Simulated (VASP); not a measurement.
# Na (Fm-3m) in VASP: single point with PBEsol

Aim: the single point of Na with PBEsol.

Program: VASP 6.6.1. These are calculated values, not measurements. Logs are shortened: lines on timing, memory, paths and dates and some standing lists are left out, and cuts for length are marked.

## 1. The cell of the first run

The structure is cubic, space group Fm-3m (No. 225). Conventional cell: a = 5.253 Å, b = 5.253 Å, c = 5.253 Å, α = 90.00°, β = 90.00°, γ = 90.00°. Na (site symmetry m-3m) has 12 Na at 3.71 Å within 4.9 Å.

This isn't the form of Na at room conditions, which is bcc.

## 2. Single point, PBEsol

INCAR

```
PREC = Accurate ; ENCUT = 500
EDIFF = 1E-6 ; ISMEAR = -1
SIGMA = 0.1 ; LREAL = F
LASPH = T ; NELM = 120
ALGO = Normal ; ISIF = 2
LWAVE = F ; LCHARG = T
GGA = PS ; LELF = T
LVHAR = T ; NBANDS = 10
GGA_COMPAT = F
```

KPOINTS

```
Automatic mesh
0
Gamma
  13 13 13
```

POSCAR

```
Na
1.0
    0.0000000000      2.6266731586      2.6266731586
    2.6266731586      0.0000000000      2.6266731586
    2.6266731586      2.6266731586      0.0000000000
Na
1
Direct
    0.0000000000      0.0000000000      0.0000000000
```

Potentials or basis: VASP PAW PBE potentials, release 64 (Na_pv).

Launch:

```
$ cat potpaw_PBE.64/Na_pv/POTCAR > POTCAR
$ mpirun -np 1 vasp_std > vasp.out
```

OUTCAR:

```text
PREC = Accurate
   ENCUT = 500
   EDIFF = 1E-6
   ISMEAR = -1
   LREAL = F
   LASPH = T
   NELM = 120
   ISIF = 2
   GGA = PS

 ion  position               nearest neighbor table
   1  0.000  0.000  0.000-

  LATTYP: Found a face centered cubic cell.
 ALAT       =     5.2533463172

  Lattice vectors:

 A1 = (   0.0000000000,   2.6266731586,   2.6266731586)
 A2 = (   2.6266731586,   0.0000000000,   2.6266731586)
 A3 = (   2.6266731586,   2.6266731586,   0.0000000000)

Analysis of symmetry for initial positions (statically):
=====================================================================
 Subroutine PRICEL returns:
 Original cell was already a primitive cell.

 Routine SETGRP: Setting up the symmetry group for a
 face centered cubic supercell.

 Subroutine GETGRP returns: Found 48 space group operations
 (whereof 48 operations were pure point group operations)
 out of a pool of 48 trial point group operations.

The static configuration has the point symmetry O_h .

Analysis of symmetry for dynamics (positions and initial velocities):
=====================================================================
 Subroutine PRICEL returns:
 Original cell was already a primitive cell.

 Routine SETGRP: Setting up the symmetry group for a
 face centered cubic supercell.

 Subroutine GETGRP returns: Found 48 space group operations
 (whereof 48 operations were pure point group operations)
 out of a pool of 48 trial point group operations.

The dynamic configuration has the point symmetry O_h .

 Subroutine INISYM returns: Found 48 space group operations
 (whereof 48 operations are pure point group operations),
 and found     1 'primitive' translations

----------------------------------------------------------------------------------------

                                     Primitive cell

  volume of cell :      36.2450

  direct lattice vectors                    reciprocal lattice vectors
     0.000000000  2.626673159  2.626673159    -0.190354859  0.190354859  0.190354859
     2.626673159  0.000000000  2.626673159     0.190354859 -0.190354859  0.190354859
     2.626673159  2.626673159  0.000000000     0.190354859  0.190354859 -0.190354859

  length of vectors
     3.714676805  3.714676805  3.714676805     0.329704288  0.329704288  0.329704288

  position of ions in fractional coordinates (direct lattice)
     0.000000000  0.000000000  0.000000000

  ion indices of the primitive-cell ions
   primitive index   ion index
                 1           1

----------------------------------------------------------------------------------------

 KPOINTS: Automatic mesh

Automatic generation of k-mesh.
 Grid dimensions read from file:
 generate k-points for:   13   13   13

 Generating k-lattice:

  Cartesian coordinates                     Fractional coordinates (reciprocal lattice)
    -0.014642681  0.014642681  0.014642681     0.076923077  0.000000000  0.000000000
     0.014642681 -0.014642681  0.014642681     0.000000000  0.076923077  0.000000000
     0.014642681  0.014642681 -0.014642681     0.000000000  0.000000000  0.076923077

  Length of vectors
     0.025361868  0.025361868  0.025361868

  Shift w.r.t. Gamma in fractional coordinates (k-lattice)
     0.000000000  0.000000000  0.000000000

 Subroutine IBZKPT returns following result:
 ===========================================

 Found     84 irreducible k-points:

 Following reciprocal coordinates:
            Coordinates               Weight
  0.000000  0.000000  0.000000      1.000000
  0.076923  0.000000  0.000000      8.000000
  0.153846  0.000000  0.000000      8.000000
  0.230769  0.000000  0.000000      8.000000
  0.307692  0.000000  0.000000      8.000000
  0.384615  0.000000  0.000000      8.000000
[... 16 lines left out ...]
  0.384615  0.153846  0.000000     24.000000
  0.461538  0.153846  0.000000     24.000000
 [... further k-points ...]
   k-points           NKPTS =     84   k-points in BZ     NKDIM =     84   number of bands    NBANDS=     10
   number of dos      NEDOS =    301   number of ions     NIONS =      1
   total plane-waves  NPLWV =  21952
   dimension x,y,z NGX =    28 NGY =   28 NGZ =   28
   dimension x,y,z NGXF=    56 NGYF=   56 NGZF=   56
   ions per type =               1
   NGX,Y,Z   is equivalent  to a cutoff of  12.53, 12.53, 12.53 a.u.
   NGXF,Y,Z  is equivalent  to a cutoff of  25.06, 25.06, 25.06 a.u.
 SYSTEM =  unknown system
   PREC   = accura    normal or accurate (medium, high low for compatibility)
   ISTART =      0    job   : 0-new  1-cont  2-samecut
   ICHARG =      2    charge: 1-file 2-atom 10-const
   ISPIN  =      1    spin polarized calculation?
   LNONCOLLINEAR =      F non collinear calculations
   LSORBIT =      F    spin-orbit coupling
   LASPH  =      T    aspherical Exc in radial PAW
   ENCUT  =  500.0 eV  36.75 Ry    6.06 a.u.   6.77  6.77  6.77*2*pi/ulx,y,z
   NELM   =    120;   NELMIN=  2; NELMDL= -5     # of ELM steps
   EDIFF  = 0.1E-05   stopping-criterion for ELM
   LREAL  =      F    real-space projection
   EDIFFG = 0.1E-04   stopping-criterion for IOM
   NSW    =      0    number of steps for IOM
   IBRION =     -1    ionic relax: 0-MD 1-quasi-New 2-CG
   NFREE  =      0    steps in history (QN), initial steepest desc. (CG)
   ISIF   =      2    stress and relaxation
   ISYM   =      2    0-nonsym 1-usesym 2-fastsym
   POTIM  = 0.5000    time-step for ionic-motion
   TEBEG  =    0.0;   TEEND  =   0.0 temperature during run
   PSTRESS=    0.0 pullay stress
   NELECT =       7.0000    total number of electrons
   NUPDOWN=      -1.0000    fix difference up-down
   EMIN   =  10.00;   EMAX   =-10.00  energy-range for DOS
   EFERMI =   0.00;   METHOD = LEGACY
   ISMEAR =    -1;   SIGMA  =   0.10  broadening in eV -4-tet -1-fermi 0-gaus
   EFERMI_NEDOS =   21; number of points for ismear=-14 and -15
   IALGO  =     38    algorithm
   IMIX   =      4    mixing-type and parameters
     AMIX     =   0.40;   BMIX     =  1.00
     AMIX_MAG =   1.60;   BMIX_MAG =  1.00
  volume/ion in A,a.u.               =      36.25       244.59
  Fermi-wavevector in a.u.,A,eV,Ry     =   0.946291  1.788231 12.183569  0.895467
  Thomas-Fermi vector in A             =   2.074275
   LORBIT       =      0    0 simple, 1 ext, 2 COOP (PROOUT), +10 PAW based schemes
   GGA     = PS    functional components
   LHFCALC =     F    Hartree Fock is set to
   AEXX    =    0.0000 exact exchange contribution
   IVDW    =     0    specifies the selected vdW correction
   LEPSILON=     F    determine dielectric tensor
   LRPA    =     F    only Hartree local field effects (RPA)
 non-spin polarized calculation
  energy-cutoff  :      500.00
  volume of cell :       36.25
 maximum number of plane-waves:       941
   NGX = 13   NGY = 13   NGZ = 13

 number of electron       7.0000001 magnetization

 Free energy of the ion-electron system (eV)
  ---------------------------------------------------
  ext. energy  EPLUGINS =         0.00000000
  ---------------------------------------------------
  free energy    TOTEN  =        -1.40626148 eV

  energy without entropy =       -1.38890822  energy(sigma->0) =       -1.39758485

 E-fermi :   0.3763     XC(G=0):  -6.5607

 val. band max:        0.2776862056   @ k =   0.3846   0.3846   0.0000
 cond. band min:       0.3986624444   @ k =  -0.3077   0.2308   0.0769
 fundamental gap:      0.1209762388
 Fermi energy:         0.3762938434

 k-point     1 :       0.0000    0.0000    0.0000
  band No.  band energies     occupation
      1     -24.3940      2.00000
      2     -24.3940      2.00000
      3     -24.3940      2.00000
      4      -2.9570      2.00000
      5      11.5997      0.00000
      6      11.5997      0.00000
      7      11.5997      0.00000
      8      12.7075      0.00000
      9      13.2508      0.00000
     10      13.2508      0.00000

 k-point     2 :       0.0769    0.0000    0.0000
  band No.  band energies     occupation
      1     -24.3962      2.00000
      2     -24.3943      2.00000
      3     -24.3942      2.00000
      4      -2.8569      2.00000
      5      10.1341      0.00000
      6      11.4024      0.00000
      7      11.4025      0.00000
      8      12.7906      0.00000
      9      13.6013      0.00000
     10      13.6013      0.00000

 k-point     3 :       0.1538    0.0000    0.0000
  band No.  band energies     occupation
      1     -24.4023      2.00000
      2     -24.3951      2.00000
      3     -24.3951      2.00000
      4      -2.5577      2.00000
      5       8.2261      0.00000
      6      11.0646      0.00000
      7      11.0646      0.00000
      8      12.3989      0.00000
      9      14.2225      0.00000
     10      14.2225      0.00000

 k-point     4 :       0.2308    0.0000    0.0000
  band No.  band energies     occupation
      1     -24.4109      2.00000
      2     -24.3963      2.00000
      3     -24.3963      2.00000
      4      -2.0631      2.00000
      5       6.4004      0.00000
      6      10.7931      0.00000
      7      10.7931      0.00000
      8      12.0482      0.00000
      9      13.5290      0.00000
     10      13.5290      0.00000

 k-point     5 :       0.3077    0.0000    0.0000
  band No.  band energies     occupation
      1     -24.4201      2.00000
      2     -24.3976      2.00000
      3     -24.3976      2.00000
      4      -1.3788      2.00000
      5       4.7085      0.00000
      6      10.6366      0.00000
      7      10.6366      0.00000
      8      11.8253      0.00000
      9      12.7436      0.00000
     10      12.7436      0.00000

 k-point     6 :       0.3846    0.0000    0.0000
  band No.  band energies     occupation
      1     -24.4276      2.00000
      2     -24.3986      2.00000
      3     -24.3986      2.00000
      4      -0.5130      1.99973
      5       3.1695      0.00000
      6      10.5917      0.00000
      7      10.5917      0.00000
      8      11.7297      0.00000
      9      12.1459      0.00000
     10      12.1459      0.00000
[... 183 lines left out ...]
 k-point    21 :       0.2308    0.1538    0.0000
  band No.  band energies     occupation
      1     -24.4076      2.00000
      2     -24.3985      2.00000
      3     -24.3982      2.00000
      4      -2.0631      2.00000
      5       7.8088      0.00000
      6       9.4049      0.00000
      7       9.6347      0.00000
      8      10.6227      0.00000
      9      12.4494      0.00000
     10      15.8339      0.00000

 k-point    22 :       0.3077    0.1538    0.0000
  band No.  band energies     occupation
      1     -24.4151      2.00000
      2     -24.3999      2.00000
      3     -24.3996      2.00000
      4      -1.5083      2.00000
      5       6.0953      0.00000
      6       9.1293      0.00000
      7       9.1614      0.00000
      8      10.3475      0.00000
      9      13.1004      0.00000
     10      15.4874      0.00000

 k-point    23 :       0.3846    0.1538    0.0000
  band No.  band energies     occupation
      1     -24.4222      2.00000
      2     -24.4015      2.00000
      3     -24.4009      2.00000
      4      -0.7675      1.99998
      5       4.4808      0.00000
      6       8.5595      0.00000
      7       9.0785      0.00000
      8      10.1209      0.00000
      9      14.3011      0.00000
     10      14.7110      0.00000

 k-point    24 :       0.4615    0.1538    0.0000
  band No.  band energies     occupation
      1     -24.4275      2.00000
      2     -24.4034      2.00000
      3     -24.4012      2.00000
      4       0.1490      1.81330
      5       3.0130      0.00000
      6       8.0307      0.00000
      7       9.1575      0.00000
      8      10.1188      0.00000
      9      14.0778      0.00000
     10      14.9237      0.00000

 [... further k-points ...]

------------------------ aborting loop because EDIFF is reached ----------------------------------------

  FORCE on cell =-STRESS in cart. coord.  units (eV):
  Direction    XX          YY          ZZ          XY          YZ          ZX
  --------------------------------------------------------------------------------------
  -------------------------------------------------------------------------------------
  Total        0.0012763      0.0012763      0.0012763     -0.0000000      0.0000000      0.0000000
  in kB        0.0564195      0.0564195      0.0564195     -0.0000000      0.0000000      0.0000000
  external PRESSURE =       0.0564195 kB  Pullay stress =       0.0000000 kB

 VOLUME and BASIS-vectors are now :
 -----------------------------------------------------------------------------
  energy-cutoff  :      500.00
  volume of cell :       36.25
      direct lattice vectors                 reciprocal lattice vectors
     0.000000000  2.626673159  2.626673159    -0.190354859  0.190354859  0.190354859
     2.626673159  0.000000000  2.626673159     0.190354859 -0.190354859  0.190354859
     2.626673159  2.626673159  0.000000000     0.190354859  0.190354859 -0.190354859

 POSITION                                       TOTAL-FORCE (eV/Angst)
 -----------------------------------------------------------------------------------
      0.00000      0.00000      0.00000         0.000000      0.000000     -0.000000
 -----------------------------------------------------------------------------------
    total drift:                               -0.000000     -0.000000     -0.000000

  FREE ENERGIE OF THE ION-ELECTRON SYSTEM (eV)
  ---------------------------------------------------
  free  energy   TOTEN  =        -1.4062614836 eV

  energy  without entropy=       -1.3889082197  energy(sigma->0) =       -1.39758485
```

It took 23 s on 1 thread of Intel Xeon 8481C, shared host; peak memory 0.16 GiB.

What came out:

```yaml
Free_energy: -1.4063 eV
Pressure: 0.0 GPa
Band_gap_on_the_k_mesh: zero (an odd number of electrons rules out a gap without spin polarisation)
```

Levels at points of the mesh, in eV from the Fermi level:
```
           k point  band 1  band 2  band 3  band 4  band 5  band 6  band 7  band 8
(0.00, 0.00, 0.00)  -24.77  -24.77  -24.77   -3.33   11.22   11.22   11.22   12.33
```

Caveat: the PAW data sets were made with another functional, which shifts forces and pressure a little.

The gap in the log of VASP goes by the Fermi energy; the results here count the filled bands.